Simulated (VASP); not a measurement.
Set up this calculation in VASP 6.6.1, as the native input.

- Task: single point
- Functional: LDA
- Potentials or basis: VASP PAW LDA potentials, release 64 (Ca_sv, P, As)
- Cutoff: 500 eV
- k mesh: 3 × 3 × 3
- Occupations: gaussian, width 0.01 eV
- Spin: no spin polarisation
- Dipole correction: no
- Further INCAR settings: ALGO = Normal; EDIFF = 1e-06; NBANDS = 28

The structure of Ca3AsP lies in POSCAR:

```
Ca3AsP
1.0
    5.3338990000      0.0000000000      0.0000000000
    0.0000000000      5.3338990000      0.0000000000
    0.0000000000      0.0000000000      5.3338990000
Ca P As
3 1 1
Direct
    0.0000000000      0.5000000000      0.5000000000
    0.5000000000      0.0000000000      0.5000000000
    0.5000000000      0.5000000000      0.0000000000
    0.5000000000      0.5000000000      0.5000000000
    0.0000000000      0.0000000000      0.0000000000
```

These files were run (other wordings do the same):

INCAR

```
SYSTEM = Ca3AsP
PREC = Accurate
ENCUT = 500
EDIFF = 1E-6
ISMEAR = 0
SIGMA = 0.01
LREAL = .False.
LASPH = .True.
NELM = 120
ALGO = Normal
ISIF = 2
LWAVE = .False.
LCHARG = .False.
NBANDS = 28
GGA_COMPAT = .False.
```

KPOINTS

```
regular mesh
0
Gamma
  3 3 3
  0 0 0
```

Potentials or basis: VASP PAW LDA potentials, release 64 (Ca_sv, P, As).

Run with:

```sh
$ cat potpaw_LDA.64/Ca_sv/POTCAR potpaw_LDA.64/P/POTCAR potpaw_LDA.64/As/POTCAR > POTCAR
$ mpirun -np 1 vasp_std > vasp.out
```

Results of the run:

```
Pressure               : -2.7 GPa
Band gap on the k mesh : 0.04 eV
```

Caveat: semilocal functionals underestimate gaps, and a narrow one can read as zero.

Run time: 19 s on 1 thread of Intel(R) Xeon(R) Processor (Emerald Rapids) (shared host), peak memory 0.19 GiB.
